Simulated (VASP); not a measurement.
# Zn2S (P6/mmm) in VASP: notebook, part 2 of 2

VASP 6.6.1. The steps go on from the part before.

**3. Single point, PBE**

This run uses another cell than the first one, of 29.07 Å³/atom.

Contents of INCAR:

```
PREC = Accurate
ENCUT = 500
EDIFF = 1E-6
ISMEAR = 0
SIGMA = 0.2
LREAL = False
LASPH = True
NELM = 120
ALGO = Normal
ISIF = 2
LWAVE = False
LCHARG = False
GGA = PE
NBANDS = 22
GGA_COMPAT = False
```

Contents of KPOINTS:

```
Automatic mesh
0
Gamma
  6 6 4
```

Contents of POSCAR:

```
Zn2S
1.0
    4.5649551951     -0.0000000033      0.0000000000
   -2.2824775946      3.9533671677      0.0000000000
    0.0000000000      0.0000000000      4.8319294458
Zn S
2 1
Direct
    0.3333333333      0.6666666667      0.0000000000
    0.6666666667      0.3333333333      0.0000000000
    0.0000000000      0.0000000000      0.0000000000
```

Potentials or basis: VASP PAW PBE potentials, release 64 (Zn, S).

Launch:

```sh
cat potpaw_PBE.64/Zn/POTCAR potpaw_PBE.64/S/POTCAR > POTCAR
mpirun -np 1 vasp_std > vasp.out
```

OUTCAR:

```text
PREC = Accurate
   ENCUT = 500
   EDIFF = 1E-6
   ISMEAR = 0
   LREAL = False
   LASPH = True
   NELM = 120
   ISIF = 2
   GGA = PE

 ion  position               nearest neighbor table
   1  0.333  0.667  0.000-   3 2.64   2 2.64   2 2.64   3 2.64   3 2.64   2 2.64
   2  0.667  0.333  0.000-   3 2.64   1 2.64   1 2.64   3 2.64   3 2.64   1 2.64
   3  0.000  0.000  0.000-   1 2.64   2 2.64   1 2.64   2 2.64   2 2.64   1 2.64

  LATTYP: Found a hexagonal cell.
 ALAT       =     4.5649551951
 C/A-ratio  =     1.0584834329

  Lattice vectors:

 A1 = (   4.5649551951,  -0.0000000033,   0.0000000000)
 A2 = (  -2.2824775946,   3.9533671677,   0.0000000000)
 A3 = (   0.0000000000,   0.0000000000,   4.8319294458)

Analysis of symmetry for initial positions (statically):
=====================================================================
 Subroutine PRICEL returns:
 Original cell was already a primitive cell.

 Routine SETGRP: Setting up the symmetry group for a
 hexagonal supercell.

 Subroutine GETGRP returns: Found 24 space group operations
 (whereof 24 operations were pure point group operations)
 out of a pool of 24 trial point group operations.

The static configuration has the point symmetry D_6h.

Analysis of symmetry for dynamics (positions and initial velocities):
=====================================================================
 Subroutine PRICEL returns:
 Original cell was already a primitive cell.

 Routine SETGRP: Setting up the symmetry group for a
 hexagonal supercell.

 Subroutine GETGRP returns: Found 24 space group operations
 (whereof 24 operations were pure point group operations)
 out of a pool of 24 trial point group operations.

The dynamic configuration has the point symmetry D_6h.

 Subroutine INISYM returns: Found 24 space group operations
 (whereof 24 operations are pure point group operations),
 and found     1 'primitive' translations

----------------------------------------------------------------------------------------

                                     Primitive cell

  volume of cell :      87.2016

  direct lattice vectors                    reciprocal lattice vectors
     4.564955195 -0.000000003  0.000000000     0.219060201  0.126474466  0.000000000
    -2.282477595  3.953367168  0.000000000     0.000000000  0.252948931  0.000000000
     0.000000000  0.000000000  4.831929446     0.000000000  0.000000000  0.206956664

  length of vectors
     4.564955195  4.564955195  4.831929446     0.252948931  0.252948931  0.206956664

  position of ions in fractional coordinates (direct lattice)
     0.333333333  0.666666667  0.000000000
     0.666666667  0.333333333  0.000000000
     0.000000000  0.000000000  0.000000000

  ion indices of the primitive-cell ions
   primitive index   ion index
                 1           1
                 2           2
                 3           3

----------------------------------------------------------------------------------------

 KPOINTS: Automatic mesh

Automatic generation of k-mesh.
 Grid dimensions read from file:
 generate k-points for:    6    6    4

 Generating k-lattice:

  Cartesian coordinates                     Fractional coordinates (reciprocal lattice)
     0.036510033  0.021079078  0.000000000     0.166666667 -0.000000000  0.000000000
     0.000000000  0.042158155  0.000000000     0.000000000  0.166666667  0.000000000
     0.000000000  0.000000000  0.051739166     0.000000000  0.000000000  0.250000000

  Length of vectors
     0.042158155  0.042158155  0.051739166

  Shift w.r.t. Gamma in fractional coordinates (k-lattice)
     0.000000000  0.000000000  0.000000000

 Subroutine IBZKPT returns following result:
 ===========================================

 Found     21 irreducible k-points:

 Following reciprocal coordinates:
            Coordinates               Weight
  0.000000  0.000000  0.000000      1.000000
  0.166667  0.000000  0.000000      6.000000
  0.333333  0.000000  0.000000      6.000000
  0.500000  0.000000  0.000000      3.000000
  0.166667  0.166667  0.000000      6.000000
  0.333333  0.166667  0.000000     12.000000
[... 13 lines left out ...]
  0.333333  0.166667  0.500000     12.000000
  0.333333  0.333333  0.500000      2.000000
   k-points           NKPTS =     21   k-points in BZ     NKDIM =     21   number of bands    NBANDS=     22
   number of dos      NEDOS =    301   number of ions     NIONS =      3
   total plane-waves  NPLWV =  46656
   dimension x,y,z NGX =    36 NGY =   36 NGZ =   36
   dimension x,y,z NGXF=    72 NGYF=   72 NGZF=   72
   ions per type =               2   1
   NGX,Y,Z   is equivalent  to a cutoff of  13.11, 13.11, 12.39 a.u.
   NGXF,Y,Z  is equivalent  to a cutoff of  26.22, 26.22, 24.77 a.u.
 SYSTEM =  unknown system
   PREC   = accura    normal or accurate (medium, high low for compatibility)
   ISTART =      0    job   : 0-new  1-cont  2-samecut
   ICHARG =      2    charge: 1-file 2-atom 10-const
   ISPIN  =      1    spin polarized calculation?
   LNONCOLLINEAR =      F non collinear calculations
   LSORBIT =      F    spin-orbit coupling
   LASPH  =      T    aspherical Exc in radial PAW
   ENCUT  =  500.0 eV  36.75 Ry    6.06 a.u.   8.32  8.32  8.81*2*pi/ulx,y,z
   NELM   =    120;   NELMIN=  2; NELMDL= -5     # of ELM steps
   EDIFF  = 0.1E-05   stopping-criterion for ELM
   LREAL  =      F    real-space projection
   EDIFFG = 0.1E-04   stopping-criterion for IOM
   NSW    =      0    number of steps for IOM
   IBRION =     -1    ionic relax: 0-MD 1-quasi-New 2-CG
   NFREE  =      0    steps in history (QN), initial steepest desc. (CG)
   ISIF   =      2    stress and relaxation
   ISYM   =      2    0-nonsym 1-usesym 2-fastsym
   POTIM  = 0.5000    time-step for ionic-motion
   TEBEG  =    0.0;   TEEND  =   0.0 temperature during run
   PSTRESS=    0.0 pullay stress
   NELECT =      30.0000    total number of electrons
   NUPDOWN=      -1.0000    fix difference up-down
   EMIN   =  10.00;   EMAX   =-10.00  energy-range for DOS
   EFERMI =   0.00;   METHOD = LEGACY
   ISMEAR =     0;   SIGMA  =   0.20  broadening in eV -4-tet -1-fermi 0-gaus
   EFERMI_NEDOS =   21; number of points for ismear=-14 and -15
   IALGO  =     38    algorithm
   IMIX   =      4    mixing-type and parameters
     AMIX     =   0.40;   BMIX     =  1.00
     AMIX_MAG =   1.60;   BMIX_MAG =  1.00
  volume/ion in A,a.u.               =      29.07       196.16
  Fermi-wavevector in a.u.,A,eV,Ry     =   1.147116  2.167734 17.903554  1.315874
  Thomas-Fermi vector in A             =   2.283797
   LORBIT       =      0    0 simple, 1 ext, 2 COOP (PROOUT), +10 PAW based schemes
   GGA     = PE    functional components
   LHFCALC =     F    Hartree Fock is set to
   AEXX    =    0.0000 exact exchange contribution
   IVDW    =     0    specifies the selected vdW correction
   LEPSILON=     F    determine dielectric tensor
   LRPA    =     F    only Hartree local field effects (RPA)
 non-spin polarized calculation
 Gauss-broadening in eV      SIGMA  =   0.20
  energy-cutoff  :      500.00
  volume of cell :       87.20
 maximum number of plane-waves:      2234
 NGX is ok and might be reduce to    36

 number of electron      30.0000055 magnetization

 Free energy of the ion-electron system (eV)
  ---------------------------------------------------
  ext. energy  EPLUGINS =         0.00000000
  ---------------------------------------------------
  free energy    TOTEN  =        -5.69183003 eV

  energy without entropy =       -5.67450830  energy(sigma->0) =       -5.68316916

 E-fermi :   1.1245     XC(G=0):  -7.6936

 val. band max:        1.1063681744   @ k =   0.1667   0.1667   0.0000
 cond. band min:       1.2013335886   @ k =   0.1667   0.1667   0.2500
 fundamental gap:      0.0949654142
 Fermi energy:         1.1245034278

 k-point     1 :       0.0000    0.0000    0.0000
  band No.  band energies     occupation
      1     -12.7805      2.00000
      2      -6.9507      2.00000
      3      -6.9507      2.00000
      4      -6.6917      2.00000
      5      -6.6917      2.00000
      6      -6.6886      2.00000
[... 14 lines left out ...]
     21       9.2950      0.00000
     22       9.9907      0.00000
[... 477 lines left out ...]
  band No.  band energies     occupation
      1     -12.3089      2.00000
      2      -6.9382      2.00000
      3      -6.9382      2.00000
      4      -6.8428      2.00000
      5      -6.8259      2.00000
      6      -6.5712      2.00000
[... 14 lines left out ...]
     21       9.3021      0.00000
     22       9.3021      0.00000

------------------------ aborting loop because EDIFF is reached ----------------------------------------

  FORCE on cell =-STRESS in cart. coord.  units (eV):
  Direction    XX          YY          ZZ          XY          YZ          ZX
  --------------------------------------------------------------------------------------
  -------------------------------------------------------------------------------------
  Total        0.1667498      0.1667498      0.0681290      0.0000000      0.0000000     -0.0000000
  in kB        3.0637384      3.0637384      1.2517521      0.0000000      0.0000000     -0.0000000
  external PRESSURE =       2.4597430 kB  Pullay stress =       0.0000000 kB

 VOLUME and BASIS-vectors are now :
 -----------------------------------------------------------------------------
  energy-cutoff  :      500.00
  volume of cell :       87.20
      direct lattice vectors                 reciprocal lattice vectors
     4.564955195 -0.000000003  0.000000000     0.219060201  0.126474466  0.000000000
    -2.282477595  3.953367168  0.000000000     0.000000000  0.252948931  0.000000000
     0.000000000  0.000000000  4.831929446     0.000000000  0.000000000  0.206956664

 POSITION                                       TOTAL-FORCE (eV/Angst)
 -----------------------------------------------------------------------------------
      0.00000      2.63558      0.00000        -0.000000      0.000000     -0.000000
      2.28248      1.31779      0.00000         0.000000      0.000000      0.000000
      0.00000      0.00000      0.00000        -0.000000     -0.000000     -0.000000
 -----------------------------------------------------------------------------------
    total drift:                                0.000000      0.000000      0.000000

  FREE ENERGIE OF THE ION-ELECTRON SYSTEM (eV)
  ---------------------------------------------------
  free  energy   TOTEN  =        -5.6918300315 eV

  energy  without entropy=       -5.6745082973  energy(sigma->0) =       -5.68316916
```

It took 29 s on 1 thread of Intel Xeon 8481C, shared host; peak memory 0.21 GiB.

What came out:

```yaml
Free_energy: -5.6918 eV
Pressure: 0.2 GPa
Band_gap_on_the_k_mesh: zero (bands 15 and 16 overlap by 1.23 eV)
```

**4. Single point, PBE**

This run uses another cell than the first one, of 18.08 Å³/atom.

Contents of INCAR:

```
SYSTEM = Zn2S
PREC     = Accurate       ! precision mode
ENCUT    = 500            ! plane-wave cutoff, eV
EDIFF    = 1E-6           ! SCF threshold, eV
ISMEAR   = 0              ! smearing method
SIGMA    = 0.2            ! smearing width, eV
LREAL    = .False.        ! projectors in reciprocal space
LASPH    = .True.         ! aspherical terms in the spheres
NELM     = 120            ! most SCF steps
ALGO     = Normal         ! electronic algorithm
ISIF     = 2              ! what is computed and relaxed
LWAVE    = .False.        ! write WAVECAR
LCHARG   = .False.        ! write CHGCAR
GGA      = PE             ! functional
NBANDS   = 22             ! bands
GGA_COMPAT= .False.
```

Contents of KPOINTS:

```
Automatic mesh
0
Gamma
  6 6 5
  0 0 0
```

Contents of POSCAR:

```
Zn2S
1.0
    4.2238195326     -0.0000000033      0.0000000000
   -2.1119097634      3.6579350179      0.0000000000
    0.0000000000      0.0000000000      3.5097927954
Zn S
2 1
Direct
    0.3333333333      0.6666666667      0.5000000000
    0.6666666667      0.3333333333      0.5000000000
    0.0000000000      0.0000000000      0.0000000000
```

Launch:

```sh
cat potpaw_PBE.64/Zn/POTCAR potpaw_PBE.64/S/POTCAR > POTCAR
mpirun -np 1 vasp_std > vasp.out
```

Run time: 16 s. Hardware: 1 thread of Intel Xeon (Emerald Rapids), shared host; peak memory 0.18 GiB.

It converged, with:

```yaml
Free_energy: -5.4721 eV
Pressure: 0.5 GPa
Band_gap_on_the_k_mesh: zero (bands 15 and 16 overlap by 3.21 eV)
```

Stress tensor (GPa, compression positive):
```
0.67 0.00 0.00
0.00 0.67 0.00
0.00 0.00 0.18
```

Levels at points of the mesh, in eV from the Fermi level:
| k point | band 11 | band 12 | band 13 | band 14 | band 15 | band 16 | band 17 | band 18 | band 19 | band 20 |
| --- | --- | --- | --- | --- | --- | --- | --- | --- | --- | --- |
| (0.00, 0.00, 0.00) | -7.00 | -4.64 | -2.31 | -2.31 | -1.75 | 1.98 | 1.98 | 3.90 | 5.46 | 6.97 |
| (0.50, 0.00, 0.00) | -6.85 | -6.27 | -3.65 | -2.39 | -0.97 | 1.68 | 4.45 | 4.66 | 5.30 | 9.16 |

**5. The runs side by side**

| task | cell | k mesh | gap on the mesh (eV) | pressure (GPa) |
| --- | --- | --- | --- | --- |
| relaxation of cell and atoms | relaxed from a = 3.659, b = 3.659, c = 3.695 Å, angles 90.0, 90.0, 120.0°, 3 atoms, atomic positions A | 6 × 6 × 5 | none | -0.2 |
| single point | a = 4.565, b = 4.565, c = 4.832 Å, angles 90.0, 90.0, 120.0°, 3 atoms, atomic positions B | 6 × 6 × 4 | none | 0.2 |
| single point | a = 4.224, b = 4.224, c = 3.510 Å, angles 90.0, 90.0, 120.0°, 3 atoms, atomic positions A | 6 × 6 × 5 | none | 0.5 |

Alike in all rows: level PBE; potentials or basis VASP PAW PBE potentials, release 64 (Zn, S); no spin polarisation; cutoff (eV) 500; smearing gaussian 0.2 eV.

Caveats: the volume moved by over 15 % at a fixed basis, so the end points are rough (at least some runs).

Absolute energies hang on the potentials; compare differences alone.

The gap in the log of VASP goes by the Fermi energy; the results here count the filled bands.